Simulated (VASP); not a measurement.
# ZnAs2C (P3m1) in VASP: a series of runs

ZnAs2C is run at these levels: PBE, r2SCAN; tasks: single point.

Everything below comes from runs of VASP 6.6.1. Logs are shortened: lines on timing, memory, paths and dates and some standing lists are left out, and cuts for length are marked.

### 1 The cell of the first run

It takes space group P3m1 (No. 156, trigonal). The conventional cell has a = 3.592 Å, b = 3.592 Å, c = 6.181 Å, α = 90.00°, β = 90.00°, γ = 120.00°. Within 3.1 Å of Zn (site symmetry 3m) lie 4 As at 2.34 to 2.42 Å. C (site symmetry 3m) has 4 As at 1.96 to 2.19 Å within 2.6 Å. As (site symmetry 3m) has 3 C at 2.19 Å and 1 Zn at 2.42 Å within 2.9 Å. As (site symmetry 3m) has 1 C at 1.96 Å and 3 Zn at 2.34 Å within 2.6 Å.

### 2 Single point, PBE

INCAR reads:

```
PREC = Accurate
ENCUT = 520
EDIFF = 1E-6
ISMEAR = -1
SIGMA = 0.02
LREAL = F
LASPH = T
NELM = 100
ALGO = Normal
ISIF = 2
LWAVE = F
LCHARG = F
GGA = PE
NBANDS = 21
```

KPOINTS reads:

```
regular mesh
0
Gamma
  12 12 4
```

POSCAR reads:

```
ZnAs2C
1.0
    3.5922618386      0.0000000000      0.0000000000
   -1.7961309193      3.1109900093      0.0000000000
    0.0000000000      0.0000000000      6.1809852877
Zn C As
1 1 2
Direct
    0.3333333333      0.6666666667      0.0066982408
    0.6666666667      0.3333333333      0.5142215090
    0.3333333333      0.6666666667      0.3980888490
    0.6666666667      0.3333333333      0.8309914013
```

Potentials or basis: VASP PAW PBE potentials, release 64 (Zn, C, As).

Launch:

```bash
> cat potpaw_PBE.64/Zn/POTCAR potpaw_PBE.64/C/POTCAR potpaw_PBE.64/As/POTCAR > POTCAR
> mpirun -np 1 vasp_std > vasp.out
```

OUTCAR:

```text
PREC = Accurate
   ENCUT = 520
   EDIFF = 1E-6
   ISMEAR = -1
   LREAL = F
   LASPH = T
   NELM = 100
   ISIF = 2
   GGA = PE

 ion  position               nearest neighbor table
   1  0.333  0.667  0.007-   4 2.34   4 2.34   4 2.34   3 2.42
   2  0.667  0.333  0.514-   4 1.96   3 2.19   3 2.19   3 2.19
   3  0.333  0.667  0.398-   2 2.19   2 2.19   2 2.19   1 2.42
   4  0.667  0.333  0.831-   2 1.96   1 2.34   1 2.34   1 2.34

  LATTYP: Found a hexagonal cell.
 ALAT       =     3.5922618386
 C/A-ratio  =     1.7206388525

  Lattice vectors:

 A1 = (   3.5922618386,   0.0000000000,   0.0000000000)
 A2 = (  -1.7961309193,   3.1109900093,   0.0000000000)
 A3 = (   0.0000000000,   0.0000000000,   6.1809852877)

Analysis of symmetry for initial positions (statically):
=====================================================================
 Subroutine PRICEL returns:
 Original cell was already a primitive cell.

 Routine SETGRP: Setting up the symmetry group for a
 hexagonal supercell.

 Subroutine GETGRP returns: Found  6 space group operations
 (whereof  6 operations were pure point group operations)
 out of a pool of 24 trial point group operations.

The static configuration has the point symmetry C_3v.

Analysis of symmetry for dynamics (positions and initial velocities):
=====================================================================
 Subroutine PRICEL returns:
 Original cell was already a primitive cell.

 Routine SETGRP: Setting up the symmetry group for a
 hexagonal supercell.

 Subroutine GETGRP returns: Found  6 space group operations
 (whereof  6 operations were pure point group operations)
 out of a pool of 24 trial point group operations.

The dynamic configuration has the point symmetry C_3v.

 Subroutine INISYM returns: Found  6 space group operations
 (whereof  6 operations are pure point group operations),
 and found     1 'primitive' translations

----------------------------------------------------------------------------------------

                                     Primitive cell

  volume of cell :      69.0755

  direct lattice vectors                    reciprocal lattice vectors
     3.592261839  0.000000000  0.000000000     0.278376144  0.160720542  0.000000000
    -1.796130919  3.110990009  0.000000000     0.000000000  0.321441084  0.000000000
     0.000000000  0.000000000  6.180985288     0.000000000  0.000000000  0.161786504

  length of vectors
     3.592261839  3.592261839  6.180985288     0.321441084  0.321441084  0.161786504

  position of ions in fractional coordinates (direct lattice)
     0.333333333  0.666666667  0.006698241
     0.666666667  0.333333333  0.514221509
     0.333333333  0.666666667  0.398088849
     0.666666667  0.333333333  0.830991401

  ion indices of the primitive-cell ions
   primitive index   ion index
                 1           1
                 2           2
                 3           3
                 4           4

----------------------------------------------------------------------------------------

 KPOINTS: regular mesh

Automatic generation of k-mesh.
 Grid dimensions read from file:
 generate k-points for:   12   12    4

 Generating k-lattice:

  Cartesian coordinates                     Fractional coordinates (reciprocal lattice)
     0.023198012  0.013393378  0.000000000     0.083333333  0.000000000  0.000000000
     0.000000000  0.026786757  0.000000000     0.000000000  0.083333333  0.000000000
     0.000000000  0.000000000  0.040446626     0.000000000  0.000000000  0.250000000

  Length of vectors
     0.026786757  0.026786757  0.040446626

  Shift w.r.t. Gamma in fractional coordinates (k-lattice)
     0.000000000  0.000000000  0.000000000

 Subroutine IBZKPT returns following result:
 ===========================================

 Found     69 irreducible k-points:

 Following reciprocal coordinates:
            Coordinates               Weight
  0.000000  0.000000  0.000000      1.000000
  0.083333 -0.000000  0.000000      6.000000
  0.166667  0.000000  0.000000      6.000000
  0.250000  0.000000  0.000000      6.000000
  0.333333  0.000000  0.000000      6.000000
  0.416667  0.000000  0.000000      6.000000
[... 16 lines left out ...]
  0.166667  0.000000  0.250000      6.000000
  0.000000  0.166667  0.250000      6.000000
 [... further k-points ...]
   k-points           NKPTS =     69   k-points in BZ     NKDIM =     69   number of bands    NBANDS=     21
   number of dos      NEDOS =    301   number of ions     NIONS =      4
   total plane-waves  NPLWV =  37632
   dimension x,y,z NGX =    28 NGY =   28 NGZ =   48
   dimension x,y,z NGXF=    56 NGYF=   56 NGZF=   96
   ions per type =               1   1   2
   NGX,Y,Z   is equivalent  to a cutoff of  12.96, 12.96, 12.91 a.u.
   NGXF,Y,Z  is equivalent  to a cutoff of  25.92, 25.92, 25.82 a.u.
 SYSTEM =  unknown system
   PREC   = accura    normal or accurate (medium, high low for compatibility)
   ISTART =      0    job   : 0-new  1-cont  2-samecut
   ICHARG =      2    charge: 1-file 2-atom 10-const
   ISPIN  =      1    spin polarized calculation?
   LNONCOLLINEAR =      F non collinear calculations
   LSORBIT =      F    spin-orbit coupling
   LASPH  =      T    aspherical Exc in radial PAW
   ENCUT  =  520.0 eV  38.22 Ry    6.18 a.u.   6.68  6.68 11.49*2*pi/ulx,y,z
   NELM   =    100;   NELMIN=  2; NELMDL= -5     # of ELM steps
   EDIFF  = 0.1E-05   stopping-criterion for ELM
   LREAL  =      F    real-space projection
   EDIFFG = 0.1E-04   stopping-criterion for IOM
   NSW    =      0    number of steps for IOM
   IBRION =     -1    ionic relax: 0-MD 1-quasi-New 2-CG
   NFREE  =      0    steps in history (QN), initial steepest desc. (CG)
   ISIF   =      2    stress and relaxation
   ISYM   =      2    0-nonsym 1-usesym 2-fastsym
   POTIM  = 0.5000    time-step for ionic-motion
   TEBEG  =    0.0;   TEEND  =   0.0 temperature during run
   PSTRESS=    0.0 pullay stress
   NELECT =      26.0000    total number of electrons
   NUPDOWN=      -1.0000    fix difference up-down
   EMIN   =  10.00;   EMAX   =-10.00  energy-range for DOS
   EFERMI =   0.00;   METHOD = LEGACY
   ISMEAR =    -1;   SIGMA  =   0.02  broadening in eV -4-tet -1-fermi 0-gaus
   EFERMI_NEDOS =   21; number of points for ismear=-14 and -15
   IALGO  =     38    algorithm
   IMIX   =      4    mixing-type and parameters
     AMIX     =   0.40;   BMIX     =  1.00
     AMIX_MAG =   1.60;   BMIX_MAG =  1.00
  volume/ion in A,a.u.               =      17.27       116.54
  Fermi-wavevector in a.u.,A,eV,Ry     =   1.182019  2.233692 19.009642  1.397169
  Thomas-Fermi vector in A             =   2.318281
   LORBIT       =      0    0 simple, 1 ext, 2 COOP (PROOUT), +10 PAW based schemes
   GGA     = PE    functional components
   LHFCALC =     F    Hartree Fock is set to
   AEXX    =    0.0000 exact exchange contribution
   IVDW    =     0    specifies the selected vdW correction
   LEPSILON=     F    determine dielectric tensor
   LRPA    =     F    only Hartree local field effects (RPA)
 non-spin polarized calculation
  energy-cutoff  :      520.00
  volume of cell :       69.08
 maximum number of plane-waves:      1883
 NGX is ok and might be reduce to    28
   NGX = 13   NGY = 13   NGZ = 23

 number of electron      25.9999999 magnetization

 Free energy of the ion-electron system (eV)
  ---------------------------------------------------
  ext. energy  EPLUGINS =         0.00000000
  ---------------------------------------------------
  free energy    TOTEN  =       -16.75130522 eV

  energy without entropy =      -16.74835335  energy(sigma->0) =      -16.74982929

 E-fermi :   4.5809     XC(G=0): -10.1749

 val. band max:        4.5713921403   @ k =   0.2500   0.0000   0.0000
 cond. band min:       4.5937984003   @ k =  -0.0833   0.5000   0.2500
 fundamental gap:      0.0224062600
 Fermi energy:         4.5808596142

 k-point     1 :       0.0000    0.0000    0.0000
  band No.  band energies     occupation
      1     -10.8621      2.00000
      2      -7.5930      2.00000
      3      -4.2895      2.00000
      4      -3.1993      2.00000
      5      -3.1993      2.00000
      6      -3.1093      2.00000
[... 13 lines left out ...]
     20      11.9189      0.00000
     21      12.3483      0.00000

 k-point     2 :       0.0833   -0.0000    0.0000
  band No.  band energies     occupation
      1     -10.7811      2.00000
      2      -7.5299      2.00000
      3      -4.2673      2.00000
      4      -3.1995      2.00000
      5      -3.1902      2.00000
      6      -3.1053      2.00000
[... 13 lines left out ...]
     20      12.1809      0.00000
     21      12.7280      0.00000

 k-point     3 :       0.1667    0.0000    0.0000
  band No.  band energies     occupation
      1     -10.5423      2.00000
      2      -7.3536      2.00000
      3      -4.2497      2.00000
      4      -3.1940      2.00000
      5      -3.1672      2.00000
      6      -3.0916      2.00000
[... 13 lines left out ...]
     20      12.0148      0.00000
     21      12.6284      0.00000

 k-point     4 :       0.2500    0.0000    0.0000
  band No.  band energies     occupation
      1     -10.1599      2.00000
      2      -7.1113      2.00000
      3      -4.3893      2.00000
      4      -3.1870      2.00000
      5      -3.1421      2.00000
      6      -3.0424      2.00000
[... 13 lines left out ...]
     20      12.3186      0.00000
     21      12.8673      0.00000

 k-point     5 :       0.3333    0.0000    0.0000
  band No.  band energies     occupation
      1      -9.6695      2.00000
      2      -6.9114      2.00000
      3      -4.7759      2.00000
      4      -3.1969      2.00000
      5      -3.1258      2.00000
      6      -2.9579      2.00000
[... 13 lines left out ...]
     20      12.2703      0.00000
     21      13.2239      0.00000
[... 382 lines left out ...]
     20      11.8674      0.00000
     21      12.9823      0.00000

 k-point    22 :       0.0000    0.0833    0.2500
  band No.  band energies     occupation
      1     -10.7147      2.00000
      2      -7.8476      2.00000
      3      -3.9441      2.00000
      4      -3.2016      2.00000
      5      -3.1910      2.00000
      6      -2.9396      2.00000
[... 13 lines left out ...]
     20      11.7596      0.00000
     21      13.0519      0.00000

 k-point    23 :       0.1667    0.0000    0.2500
  band No.  band energies     occupation
      1     -10.4777      2.00000
      2      -7.6553      2.00000
      3      -3.9735      2.00000
      4      -3.1972      2.00000
      5      -3.1701      2.00000
      6      -2.9550      2.00000
[... 13 lines left out ...]
     20      12.2942      0.00000
     21      12.5391      0.00000

 k-point    24 :       0.0000    0.1667    0.2500
  band No.  band energies     occupation
      1     -10.4776      2.00000
      2      -7.6556      2.00000
      3      -3.9700      2.00000
      4      -3.1994      2.00000
      5      -3.1685      2.00000
      6      -2.9678      2.00000
[... 13 lines left out ...]
     20      12.2854      0.00000
     21      13.0090      0.00000

 [... further k-points ...]
[... 5 lines left out ...]
  --------------------------------------------------------------------------------------
  -------------------------------------------------------------------------------------
  Total        1.1522700      1.1522700      1.6961167      0.0000000     -0.0000000      0.0000000
  in kB       26.7264045     26.7264045     39.3406934      0.0000000     -0.0000000      0.0000000
  external PRESSURE =      30.9311675 kB  Pullay stress =       0.0000000 kB

 VOLUME and BASIS-vectors are now :
 -----------------------------------------------------------------------------
  energy-cutoff  :      520.00
  volume of cell :       69.08
      direct lattice vectors                 reciprocal lattice vectors
     3.592261839  0.000000000  0.000000000     0.278376144  0.160720542  0.000000000
    -1.796130919  3.110990009  0.000000000     0.000000000  0.321441084  0.000000000
     0.000000000  0.000000000  6.180985288     0.000000000  0.000000000  0.161786504

 POSITION                                       TOTAL-FORCE (eV/Angst)
 -----------------------------------------------------------------------------------
     -0.00000      2.07399      0.04140         0.000000     -0.000000      0.198908
      1.79613      1.03700      3.17840        -0.000000      0.000000     -0.221351
     -0.00000      2.07399      2.46058        -0.000000      0.000000      0.145601
      1.79613      1.03700      5.13635        -0.000000      0.000000     -0.123158
 -----------------------------------------------------------------------------------
    total drift:                               -0.000003      0.000002      0.000225

  FREE ENERGIE OF THE ION-ELECTRON SYSTEM (eV)
  ---------------------------------------------------
  free  energy   TOTEN  =       -16.7513052233 eV

  energy  without entropy=      -16.7483533493  energy(sigma->0) =      -16.74982929
```

It took 50 s on 1 thread of Intel Xeon Platinum 8488C (Sapphire Rapids), shared host; peak memory 0.24 GiB.

Results:

| Quantity | Value |
| --- | --- |
| Free energy | -16.7513 eV |
| Pressure | 3.1 GPa |
| Largest force | 0.221 eV/Å |
| Band gap on the k mesh | zero (bands 13 and 14 overlap by 1.84 eV) |

Forces in eV/Å, atoms in the order of the input:
```
Zn   0.000  0.000  0.199
C    0.000  0.000 -0.221
As   0.000  0.000  0.146
As   0.000  0.000 -0.123
```

Stress tensor (GPa, compression positive):
```
2.67 0.00 0.00
0.00 2.67 0.00
0.00 0.00 3.93
```

Levels at points of the mesh, in eV from the Fermi level:
| k point | band 11 | band 12 | band 13 | band 14 | band 15 | band 16 |
| --- | --- | --- | --- | --- | --- | --- |
| (0.00, 0.00, 0.00) | -2.00 | -1.38 | 1.34 | 1.34 | 2.28 | 2.29 |
| (0.50, 0.00, 0.00) | -4.60 | -3.61 | -0.32 | -0.18 | 2.98 | 3.75 |
| (0.00, 0.00, 0.50) | -3.10 | -1.26 | 0.87 | 0.87 | 2.79 | 2.79 |
| (0.50, 0.00, 0.50) | -4.24 | -2.48 | -0.83 | -0.30 | 1.33 | 3.06 |

Caveat: the cell stands under pressure.

[end of part 1 of 2]
